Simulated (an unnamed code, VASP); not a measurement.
AgI in VASP and in the unnamed code

INCAR

```
SYSTEM = AgI
PREC = Accurate
ENCUT = 500
EDIFF = 1E-6
ISMEAR = -1
SIGMA = 0.05
LREAL = .FALSE.
LASPH = .TRUE.
NELM = 120
ALGO = Normal
ISIF = 2
LWAVE = .FALSE.
LCHARG = .FALSE.
GGA = PS
NBANDS = 26
GGA_COMPAT = .FALSE.
```

The input KPOINTS:

```
regular mesh
0
G
  7 7 4
  0 0 0
```

Contents of POSCAR:

```
AgI
1.0
    4.5900000000      0.0000000000      0.0000000000
   -2.2950000000      3.9750566034      0.0000000000
    0.0000000000      0.0000000000      7.5200000000
I Ag
2 2
Direct
    0.3333333333      0.6666666667      0.5000000000
    0.6666666667      0.3333333333      0.0000000000
    0.3333333333      0.6666666667      0.1300000000
    0.6666666667      0.3333333333      0.6300000000
```

File input.yaml:

```yaml
crystal:
  lattice:
    - [4.59, 0.0, 0.0]
    - [-2.295, 3.9750566034, 0.0]
    - [0.0, 0.0, 7.52]
  atoms:
    - { symbol: I, position: [0.3333333333, 0.6666666667, 0.5] }
    - { symbol: I, position: [0.6666666667, 0.3333333333, 0.0] }
    - { symbol: Ag, position: [0.3333333333, 0.6666666667, 0.13] }
    - { symbol: Ag, position: [0.6666666667, 0.3333333333, 0.63] }
kpoints:
  mp_grid: { grid: [7, 7, 4] }
scf:
  occupations: { method: fermi_dirac, width: 0.05 }
hamiltonian:
  xc: pbesol
  pseudopotentials: { kind: all_electron, lapw: { basis_error: 0.001 } }
output:
  forces: true
  stress: true
  eigenvalues: true
```

Alike in both runs: task single point; functional PBEsol; k mesh 7 × 7 × 4; occupations fermi-dirac, width 0.05 eV; no spin polarisation.

|  | VASP | unnamed code |
| --- | --- | --- |
| version | VASP 6.6.1 | unnamed code |
| potentials or method | VASP PAW PBE potentials, release 64 (I, Ag), cutoff 500 eV | all-electron LAPW, scalar-relativistic |

|  | VASP | unnamed code | unnamed code less VASP |
| --- | --- | --- | --- |
| gap on the k mesh at the Fermi level (eV) | 1.24 | 1.24 | -0.003 |
| least direct gap on the mesh (eV) | 1.24 | 1.24 | -0.003 |
| pressure (GPa) | -0.7 | -0.7 | +0.05 |
| traceless stress, the component that is largest in VASP (GPa) | 0.31 | 0.31 | +0.003 |
| rms of the force components (eV/Å) | 0.045 | 0.046 | +0.0003 |

VASP's potentials were made for PBE, not for PBEsol. Atom by atom the forces differ by 0.000 eV/Å (rms over components). The unnamed code ran all-electron here, and VASP with PAW potentials.

Spin-orbit coupling is off throughout.

Time and hardware:

|  | VASP | unnamed code |
| --- | --- | --- |
| wall time | not given | 38 s |
| run on | 1 core | 2 threads |
| processor | Intel Xeon 8259CL | Arm Neoverse V2 |
| launch command | `mpirun -np 1 vasp_std > vasp.out` | `dft run input.yaml --threads 2 --pin off --max-ram 8192MiB --backend cpu --events-out ev --progress --plain --runs-dir out` |

Each time is that of a single run on a host shared with other jobs, which can slow it. A time includes anything else that the run computed. The unnamed code was a development build.
